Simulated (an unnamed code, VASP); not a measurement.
## SnBi5O2: VASP beside the unnamed code

The input INCAR:

```
ALGO     = Normal         # electronic algorithm
EDIFF    = 1E-7           # SCF threshold, eV
EDIFFG   = -0.08          # ionic threshold
ENCUT    = 1340           # plane-wave cutoff, eV
GGA      = PE             # functional
GGA_COMPAT= F            
IBRION   = 2              # ionic algorithm
ISIF     = 3              # what is computed and relaxed
ISMEAR   = 0              # smearing method
LASPH    = T              # aspherical terms in the spheres
LCHARG   = F              # write CHGCAR
LREAL    = F              # projectors in reciprocal space
LWAVE    = F              # write WAVECAR
NELM     = 120            # most SCF steps
NELMIN   = 4            
NSW      = 36             # ionic steps
PREC     = Accurate       # precision mode
SIGMA    = 0.2            # smearing width, eV
```

Contents of KPOINTS:

```
k-points
0
Gamma
  5 5 1
```

POSCAR

```
SnBi5O2
1.0
    3.5000000000      0.0000000000      0.0000000000
   -1.7500000000      3.0310889100      0.0000000000
    0.0000000000      0.0000000000     18.1000000000
Sn Bi O
1 5 2
Direct
    0.0000000000      0.0000000000      0.0000000000
    0.6666666700      0.3333333300      0.1900000000
    0.3333333300      0.6666666700      0.8100000000
    0.3333333300      0.6666666700      0.3450000000
    0.0000000000      0.0000000000      0.5000000000
    0.6666666700      0.3333333300      0.6550000000
    0.3333333300      0.6666666700      0.0550000000
    0.6666666700      0.3333333300      0.9450000000
```

Input for the unnamed code:

```yaml
crystal:
  lattice:
    - [3.5, 0.0, 0.0]
    - [-1.75, 3.03108891, 0.0]
    - [0.0, 0.0, 18.1]
  atoms:
    - { symbol: Sn, position: [0.0, 0.0, 0.0] }
    - { symbol: Bi, position: [0.66666667, 0.33333333, 0.19] }
    - { symbol: Bi, position: [0.33333333, 0.66666667, 0.81] }
    - { symbol: Bi, position: [0.33333333, 0.66666667, 0.345] }
    - { symbol: Bi, position: [0.0, 0.0, 0.5] }
    - { symbol: Bi, position: [0.66666667, 0.33333333, 0.655] }
    - { symbol: O, position: [0.33333333, 0.66666667, 0.055] }
    - { symbol: O, position: [0.66666667, 0.33333333, 0.945] }
basis:
  ecutwfc: 420
kpoints:
  mp_grid: { grid: [5, 5, 1] }
hamiltonian:
  xc: pbe
scf:
  occupations: { method: gaussian, width: 0.2 }
  lower_state_search: "off"
output:
  forces: true
  stress: true
  eigenvalues: true
relax:
  adjacent_minimum: "off"
  f_tol: 0.08
  max_steps: 16
  cell: { stress_tol: 0.8 }
```

Alike in both runs: task relaxation of cell and atoms; functional PBE; k mesh 5 × 5 × 1; occupations gaussian, width 0.2 eV; no spin polarisation.

|  | VASP | unnamed code |
| --- | --- | --- |
| version | VASP 6.6.1 | unnamed code |
| potentials or method | VASP PAW PBE potentials, release 64 (Sn_d, Bi_d, O_h) | scalar-relativistic, plane waves, PAW |
| plane-wave cutoff (eV) | 1340 | 420 |
| valence electrons in the cell | 101 | 101 |

```csv
,VASP,unnamed code,unnamed code less VASP
"gap on the k mesh at the Fermi level, each at its own relaxed structure (eV)",none,none,-
relaxed volume (Å³/atom),25.85,25.45,-0.397
relaxed length of the cell vector where the two differ most in proportion (Å),20.313,19.915,-0.3989
```

A gap of «none» marks a metal or a gap that the smearing closes.

The k mesh is coarse, so the values compare programs but aren't converged. Neither program's run includes spin-orbit coupling.

Cost of the runs:

|  | VASP | unnamed code |
| --- | --- | --- |
| wall time | not given | 12 s |
| run on | 1 core | 1 thread |
| processor | Intel Xeon 6975P-C (Granite Rapids) | AMD EPYC 9R45 (Zen 5) |
| launch command | `mpirun -np 1 vasp_std > vasp.out` | `dft run input.yaml --threads 1 --pin off --max-ram 2560MiB --backend cpu --events-out ev --progress --plain --runs-dir out` |

Each time is that of a single run on a shared host, so it is rough. The unnamed code's time covers its whole relaxation, of 7 steps. The unnamed code was a development build.
